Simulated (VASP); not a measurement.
# HfO2 (Fm-3m) in VASP: further runs

Runs on HfO2. Level: r2SCAN. Tasks: relaxation of cell and atoms.

All numbers are computed with VASP 6.6.1; they aren't measurements. Logs are shortened: lines on timing, memory, paths and dates and some standing lists are left out, and cuts for length are marked.

## 1. The cell of the first run

Symmetry: Fm-3m, No. 225, cubic system. The conventional cell has a = 5.115 Å, b = 5.115 Å, c = 5.115 Å, α = 90.00°, β = 90.00°, γ = 90.00°. Within 2.9 Å of Hf (site symmetry m-3m) lie 8 O at 2.21 Å. O (site symmetry -43m) has 4 Hf at 2.21 Å and 6 O at 2.56 Å within 2.9 Å.

## 2. Relaxation of cell and atoms, r2SCAN

Contents of POSCAR:

```
HfO2
1.0
    0.0000000000      2.5575000000      2.5575000000
    2.5575000000      0.0000000000      2.5575000000
    2.5575000000      2.5575000000      0.0000000000
Hf O
1 2
Direct
    0.0000000000      0.0000000000      0.0000000000
    0.2500000000      0.2500000000      0.2500000000
    0.7500000000      0.7500000000      0.7500000000
```

Contents of INCAR.step1:

```
SYSTEM = HfO2
PREC = Accurate
ENCUT = 600
ISMEAR = -1
SIGMA = 0.01
LREAL = .False.
LASPH = .True.
NELM = 60
GGA = PE
ALGO = Normal
EDIFF = 1E-4
LWAVE = .True.
LCHARG = .False.
```

Contents of INCAR.step2:

```
SYSTEM = HfO2
PREC = Accurate
ENCUT = 600
EDIFF = 1E-7
ISMEAR = -1
SIGMA = 0.01
LREAL = .False.
LASPH = .True.
NELM = 60
ALGO = Normal
ISIF = 3
LWAVE = .False.
LCHARG = .False.
METAGGA = R2SCAN
LMIXTAU = .True.
IBRION = 2
NSW = 80
EDIFFG = -0.05
ISTART = 1
```

Contents of KPOINTS:

```
Automatic mesh
0
Gamma
  8 8 8
  0 0 0
```

Potentials or basis: VASP PAW PBE potentials, release 64 (Hf_pv, O).

On the command line:

```bash
cat potpaw_PBE.64/Hf_pv/POTCAR potpaw_PBE.64/O/POTCAR > POTCAR
cp INCAR.step1 INCAR
mpirun -np 1 vasp_std > vasp.out
cp INCAR.step2 INCAR
mpirun -np 1 vasp_std > vasp.out
```

OUTCAR:

```text
SYSTEM = HfO2
   PREC = Accurate
   ENCUT = 600
   EDIFF = 1E-7
   ISMEAR = -1
   LREAL = .False.
   LASPH = .True.
   NELM = 60
   ISIF = 3
   METAGGA = R2SCAN
   IBRION = 2
   NSW = 80
   EDIFFG = -0.05
   ISTART = 1

 ion  position               nearest neighbor table
   1  0.000  0.000  0.000-   3 2.21   3 2.21   3 2.21   2 2.21   3 2.21   2 2.21   2 2.21   2 2.21

   2  0.250  0.250  0.250-   1 2.21   1 2.21   1 2.21   1 2.21
   3  0.750  0.750  0.750-   1 2.21   1 2.21   1 2.21   1 2.21

  LATTYP: Found a face centered cubic cell.
 ALAT       =     5.1150000000

  Lattice vectors:

 A1 = (   0.0000000000,   2.5575000000,   2.5575000000)
 A2 = (   2.5575000000,   0.0000000000,   2.5575000000)
 A3 = (   2.5575000000,   2.5575000000,   0.0000000000)

Analysis of symmetry for initial positions (statically):
=====================================================================
 Subroutine PRICEL returns:
 Original cell was already a primitive cell.

 Routine SETGRP: Setting up the symmetry group for a
 face centered cubic supercell.

 Subroutine GETGRP returns: Found 48 space group operations
 (whereof 48 operations were pure point group operations)
 out of a pool of 48 trial point group operations.

The static configuration has the point symmetry O_h .

Analysis of symmetry for dynamics (positions and initial velocities):
=====================================================================
 Subroutine PRICEL returns:
 Original cell was already a primitive cell.

 Routine SETGRP: Setting up the symmetry group for a
 face centered cubic supercell.

 Subroutine GETGRP returns: Found 48 space group operations
 (whereof 48 operations were pure point group operations)
 out of a pool of 48 trial point group operations.

The dynamic configuration has the point symmetry O_h .

 Subroutine INISYM returns: Found 48 space group operations
 (whereof 48 operations are pure point group operations),
 and found     1 'primitive' translations

----------------------------------------------------------------------------------------

                                     Primitive cell

  volume of cell :      33.4562

  direct lattice vectors                    reciprocal lattice vectors
     0.000000000  2.557500000  2.557500000    -0.195503421  0.195503421  0.195503421
     2.557500000  0.000000000  2.557500000     0.195503421 -0.195503421  0.195503421
     2.557500000  2.557500000  0.000000000     0.195503421  0.195503421 -0.195503421

  length of vectors
     3.616851186  3.616851186  3.616851186     0.338621859  0.338621859  0.338621859

  position of ions in fractional coordinates (direct lattice)
     0.000000000  0.000000000  0.000000000
     0.250000000  0.250000000  0.250000000
     0.750000000  0.750000000  0.750000000

  ion indices of the primitive-cell ions
   primitive index   ion index
                 1           1
                 2           2
                 3           3

----------------------------------------------------------------------------------------

 KPOINTS: Automatic mesh

Automatic generation of k-mesh.
 Grid dimensions read from file:
 generate k-points for:    8    8    8

 Generating k-lattice:

  Cartesian coordinates                     Fractional coordinates (reciprocal lattice)
    -0.024437928  0.024437928  0.024437928     0.125000000  0.000000000  0.000000000
     0.024437928 -0.024437928  0.024437928     0.000000000  0.125000000  0.000000000
     0.024437928  0.024437928 -0.024437928     0.000000000  0.000000000  0.125000000

  Length of vectors
     0.042327732  0.042327732  0.042327732

  Shift w.r.t. Gamma in fractional coordinates (k-lattice)
     0.000000000  0.000000000  0.000000000

 Subroutine IBZKPT returns following result:
 ===========================================

 Found     29 irreducible k-points:

 Following reciprocal coordinates:
            Coordinates               Weight
  0.000000  0.000000  0.000000      1.000000
  0.125000  0.000000  0.000000      8.000000
  0.250000  0.000000  0.000000      8.000000
  0.375000  0.000000  0.000000      8.000000
  0.500000  0.000000  0.000000      4.000000
  0.125000  0.125000  0.000000      6.000000
[... 16 lines left out ...]
  0.500000  0.250000  0.125000     48.000000
 -0.375000  0.250000  0.125000     24.000000
 [... further k-points ...]
   k-points           NKPTS =     29   k-points in BZ     NKDIM =     29   number of bands    NBANDS=     15
   number of dos      NEDOS =    301   number of ions     NIONS =      3
   total plane-waves  NPLWV =  27000
   dimension x,y,z NGX =    30 NGY =   30 NGZ =   30
   dimension x,y,z NGXF=    60 NGYF=   60 NGZF=   60
   ions per type =               1   2
   NGX,Y,Z   is equivalent  to a cutoff of  13.79, 13.79, 13.79 a.u.
   NGXF,Y,Z  is equivalent  to a cutoff of  27.58, 27.58, 27.58 a.u.
 SYSTEM =  HfO2
   PREC   = accura    normal or accurate (medium, high low for compatibility)
   ISTART =      1    job   : 0-new  1-cont  2-samecut
   ICHARG =      0    charge: 1-file 2-atom 10-const
   ISPIN  =      1    spin polarized calculation?
   LNONCOLLINEAR =      F non collinear calculations
   LSORBIT =      F    spin-orbit coupling
   LASPH  =      T    aspherical Exc in radial PAW
   ENCUT  =  600.0 eV  44.10 Ry    6.64 a.u.   7.22  7.22  7.22*2*pi/ulx,y,z
   NELM   =     60;   NELMIN=  2; NELMDL=  0     # of ELM steps
   EDIFF  = 0.1E-06   stopping-criterion for ELM
   LREAL  =      F    real-space projection
   EDIFFG = -.5E-01   stopping-criterion for IOM
   NSW    =     80    number of steps for IOM
   IBRION =      2    ionic relax: 0-MD 1-quasi-New 2-CG
   NFREE  =      1    steps in history (QN), initial steepest desc. (CG)
   ISIF   =      3    stress and relaxation
   ISYM   =      2    0-nonsym 1-usesym 2-fastsym
   POTIM  = 0.5000    time-step for ionic-motion
   TEBEG  =    0.0;   TEEND  =   0.0 temperature during run
   PSTRESS=    0.0 pullay stress
   NELECT =      22.0000    total number of electrons
   NUPDOWN=      -1.0000    fix difference up-down
   EMIN   =  10.00;   EMAX   =-10.00  energy-range for DOS
   EFERMI =   0.00;   METHOD = LEGACY
   ISMEAR =    -1;   SIGMA  =   0.01  broadening in eV -4-tet -1-fermi 0-gaus
   EFERMI_NEDOS =   21; number of points for ismear=-14 and -15
   IALGO  =     38    algorithm
   IMIX   =      4    mixing-type and parameters
     AMIX     =   0.40;   BMIX     =  1.00
     AMIX_MAG =   1.60;   BMIX_MAG =  1.00
  volume/ion in A,a.u.               =      11.15        75.26
  Fermi-wavevector in a.u.,A,eV,Ry     =   1.423607  2.690227 27.574337  2.026657
  Thomas-Fermi vector in A             =   2.544186
   LORBIT       =      0    0 simple, 1 ext, 2 COOP (PROOUT), +10 PAW based schemes
   METAGGA = R2SCAN    functional components
   LHFCALC =     F    Hartree Fock is set to
   AEXX    =    0.0000 exact exchange contribution
   IVDW    =     0    specifies the selected vdW correction
   LEPSILON=     F    determine dielectric tensor
   LRPA    =     F    only Hartree local field effects (RPA)
 conjugate gradient relaxation of ions
 non-spin polarized calculation
  energy-cutoff  :      600.00
  volume of cell :       33.46
 maximum number of plane-waves:      1139
 NGX is ok and might be reduce to    30
   NGX = 15   NGY = 15   NGZ = 15

--------------------------------------- Ionic step        1  -------------------------------------------

 number of electron      21.9999993 magnetization

 Free energy of the ion-electron system (eV)
  ---------------------------------------------------
  ext. energy  EPLUGINS =         0.00000000
  ---------------------------------------------------
  free energy    TOTEN  =       -68.50076191 eV

  energy without entropy =      -68.50076191  energy(sigma->0) =      -68.50076191

------------------------ aborting loop because EDIFF is reached ----------------------------------------

  FORCE on cell =-STRESS in cart. coord.  units (eV):
  Direction    XX          YY          ZZ          XY          YZ          ZX
  --------------------------------------------------------------------------------------
  -------------------------------------------------------------------------------------
  Total       -2.5778543     -2.5778543     -2.5778543      0.0000000      0.0000000      0.0000000
  in kB     -123.4502670   -123.4502670   -123.4502670      0.0000000      0.0000000      0.0000000
  external PRESSURE =    -123.4502670 kB  Pullay stress =       0.0000000 kB
[... 59 lines left out ...]
  energy  without entropy=      -68.3880493399  energy(sigma->0) =      -68.38804934

--------------------------------------- Ionic step        3  -------------------------------------------

 number of electron      22.0000000 magnetization

 Free energy of the ion-electron system (eV)
  ---------------------------------------------------
  ext. energy  EPLUGINS =         0.00000000
  ---------------------------------------------------
  free energy    TOTEN  =       -68.56499035 eV

  energy without entropy =      -68.56499035  energy(sigma->0) =      -68.56499035

 E-fermi :   4.3112     XC(G=0): -12.7044

 val. band max:        4.0927848024   @ k =   0.5000   0.5000   0.0000
 cond. band min:       8.4535114624   @ k =   0.5000   0.5000   0.0000
 fundamental gap:      4.3607266599
 Fermi energy:         4.3111520321

 k-point     1 :       0.0000    0.0000    0.0000
  band No.  band energies     occupation
      1     -26.4584      2.00000
      2     -26.4584      2.00000
      3     -26.4584      2.00000
      4     -15.7717      2.00000
      5     -12.6624      2.00000
      6      -1.4848      2.00000
      7      -1.4848      2.00000
      8      -1.4848      2.00000
      9       3.4450      2.00000
     10       3.4450      2.00000
     11       3.4450      2.00000
     12       8.5561      0.00000
     13       8.5561      0.00000
     14      10.7380      0.00000
     15      15.3755      0.00000
[... 397 lines left out ...]
 k-point    24 :      -0.3750    0.2500    0.1250
  band No.  band energies     occupation
      1     -26.8809      2.00000
      2     -26.6551      2.00000
      3     -26.5426      2.00000
      4     -14.1408      2.00000
      5     -13.5525      2.00000
      6      -0.9267      2.00000
      7      -0.5229      2.00000
      8       0.4407      2.00000
      9       1.7686      2.00000
     10       2.6792      2.00000
     11       2.7955      2.00000
     12       9.2449      0.00000
     13       9.7013      0.00000
     14      11.8118      0.00000
     15      12.9284      0.00000

 [... further k-points ...]

------------------------ aborting loop because EDIFF is reached ----------------------------------------

  FORCE on cell =-STRESS in cart. coord.  units (eV):
  Direction    XX          YY          ZZ          XY          YZ          ZX
  --------------------------------------------------------------------------------------
  -------------------------------------------------------------------------------------
  Total       -0.0682244     -0.0682244     -0.0682244      0.0000000      0.0000000      0.0000000
  in kB       -3.4283847     -3.4283847     -3.4283847      0.0000000      0.0000000      0.0000000
  external PRESSURE =      -3.4283847 kB  Pullay stress =       0.0000000 kB
[... 18 lines left out ...]
  FREE ENERGIE OF THE ION-ELECTRON SYSTEM (eV)
  ---------------------------------------------------
  free  energy   TOTEN  =       -68.5649903479 eV

  energy  without entropy=      -68.5649903479  energy(sigma->0) =      -68.56499035

 reached required accuracy - stopping structural energy minimisation
```

Run time: 3.7 min. Hardware: 1 thread of Intel Xeon Platinum 8375C at 2.90GHz (Ice Lake), shared host; peak memory 0.2 GiB.

Results:

| Quantity | Value |
| --- | --- |
| Free energy | -68.5650 eV |
| Relaxed volume | 10.63 Å³/atom |
| Relaxed cell | a = 3.559 Å, b = 3.559 Å, c = 3.559 Å, α = 60.00°, β = 60.00°, γ = 60.00° |
| Space group after relaxing (to 0.1 Å) | Fm-3m (No. 225) |
| Energy gained by relaxing | 21.4 meV/atom |
| Ionic steps | 3 |
| Pressure after relaxing | -0.3 GPa |
| Band gap on the k mesh | 4.36 eV |

Step by step:
| step | energy change (eV) | largest force (eV/Å) | pressure (GPa) | volume (Å³) |
| --- | --- | --- | --- | --- |
| 1 | 0.0000 | 0.0000 | -12.35 | 33.46 |
| 2 | 0.1127 | 0.0000 | 25.53 | 29.47 |
| 3 | -0.0642 | 0.0000 | -0.34 | 31.88 |

Final structure:
```xyz
3
Lattice="0.0000 2.5168 2.5168 2.5168 0.0000 2.5168 2.5168 2.5168 0.0000" Properties=species:S:1:pos:R:3 pbc="T T T"
Hf    0.0000    0.0000    0.0000
O     1.2584    1.2584    1.2584
O     3.7752    3.7752    3.7752
```

Levels at points of the mesh, in eV from the valence-band top:
| k point | band 8 | band 9 | band 10 | band 11 | band 12 | band 13 | band 14 | band 15 |
| --- | --- | --- | --- | --- | --- | --- | --- | --- |
| (0.00, 0.00, 0.00) | -5.58 | -0.65 | -0.65 | -0.65 | 4.46 | 4.46 | 6.65 | 11.28 |
| (0.50, 0.00, 0.00) | -3.10 | -2.86 | -1.92 | -1.92 | 5.19 | 5.19 | 7.70 | 9.70 |
| (0.50, 0.50, 0.00) | -3.63 | -1.59 | -1.59 | 0.00 | 4.36 | 6.13 | 7.38 | 8.87 |

Caveat: the PAW data sets were made with another functional, which shifts forces and pressure a little; spin-orbit coupling is left out, which moves the levels of the heavy elements.

## 3. Relaxation of cell and atoms, r2SCAN, target pressure 2 GPa, at which the enthalpy is minimised

POSCAR is that of step 2.

Contents of INCAR.step1:

```
PREC     = Accurate       # precision mode
ENCUT    = 600            # plane-wave cutoff, eV
ISMEAR   = -1             # smearing method
SIGMA    = 0.01           # smearing width, eV
LREAL    = False          # projectors in reciprocal space
LASPH    = True           # aspherical terms in the spheres
NELM     = 60             # most SCF steps
GGA      = PE             # functional
ALGO     = Normal         # electronic algorithm
EDIFF    = 1E-4           # SCF threshold, eV
LWAVE    = True           # write WAVECAR
LCHARG   = False          # write CHGCAR
```

Contents of INCAR.step2:

```
PREC     = Accurate       # precision mode
ENCUT    = 600            # plane-wave cutoff, eV
EDIFF    = 1E-6           # SCF threshold, eV
ISMEAR   = -1             # smearing method
SIGMA    = 0.01           # smearing width, eV
LREAL    = False          # projectors in reciprocal space
LASPH    = True           # aspherical terms in the spheres
NELM     = 60             # most SCF steps
ALGO     = Normal         # electronic algorithm
ISIF     = 3              # what is computed and relaxed
LWAVE    = False          # write WAVECAR
LCHARG   = False          # write CHGCAR
METAGGA  = R2SCAN         # meta-GGA
LMIXTAU  = True         
IBRION   = 2              # ionic algorithm
NSW      = 80             # ionic steps
EDIFFG   = -0.05          # ionic threshold
PSTRESS  = 20.0         
ISTART   = 1
```

Contents of KPOINTS:

```
Automatic mesh
0
Gamma
  8 8 8
```

Potentials or basis: VASP PAW PBE potentials, release 64 (Hf_pv, O).

On the command line:

```bash
cat potpaw_PBE.64/Hf_pv/POTCAR potpaw_PBE.64/O/POTCAR > POTCAR
cp INCAR.step1 INCAR
mpirun -np 1 vasp_std > vasp.out
cp INCAR.step2 INCAR
mpirun -np 1 vasp_std > vasp.out
```

Run time: 3.2 min. Hardware: 1 thread of Intel Xeon Platinum 8375C at 2.90GHz (Ice Lake), shared host; peak memory 0.18 GiB.

It converged, with:

| Property | Result |
| --- | --- |
| Free energy | -68.5641 eV |
| Relaxed volume | 10.56 Å³/atom |
| Relaxed cell | a = 3.551 Å, b = 3.551 Å, c = 3.551 Å, α = 60.00°, β = 60.00°, γ = 60.00° |
| Space group after relaxing (to 0.1 Å) | Fm-3m (No. 225) |
| Energy change on relaxing (the run minimises the enthalpy) | -21.1 meV/atom |
| Ionic steps | 3 |
| Pressure after relaxing | 1.6 GPa |
| Band gap on the k mesh | 4.38 eV |

Step by step:
```
step  energy change (eV)  largest force (eV/Å)  pressure (GPa)  volume (Å³)
   1              0.0000                0.0000          -12.34        33.46
   2              0.2260                0.0000           34.06        28.85
   3             -0.0633                0.0000            1.56        31.67
```

Final structure:
```
Hf O
1.0
     0.00000    2.51103    2.51103
     2.51103    0.00000    2.51103
     2.51103    2.51103    0.00000
Hf O
1 2
Direct
  0.00000 0.00000 0.00000
  0.25000 0.25000 0.25000
  0.75000 0.75000 0.75000
```

Levels at points of the mesh, in eV from the valence-band top:
```csv
k point,band 7,band 8,band 9,band 10,band 11,band 12,band 13,band 14,band 15
"(0.00, 0.00, 0.00)",-5.62,-5.62,-0.65,-0.65,-0.65,4.48,4.48,6.70,11.37
"(0.50, 0.00, 0.00)",-4.52,-3.11,-2.87,-1.93,-1.93,5.21,5.21,7.77,9.72
"(0.50, 0.50, 0.00)",-3.65,-3.65,-1.60,-1.60,0.00,4.38,6.17,7.45,8.94
```

Caveat: the cell is relaxed towards a set pressure, so the run minimises the enthalpy, not the energy; the PAW data sets were made with another functional, which shifts forces and pressure a little; spin-orbit coupling is left out, which moves the levels of the heavy elements.
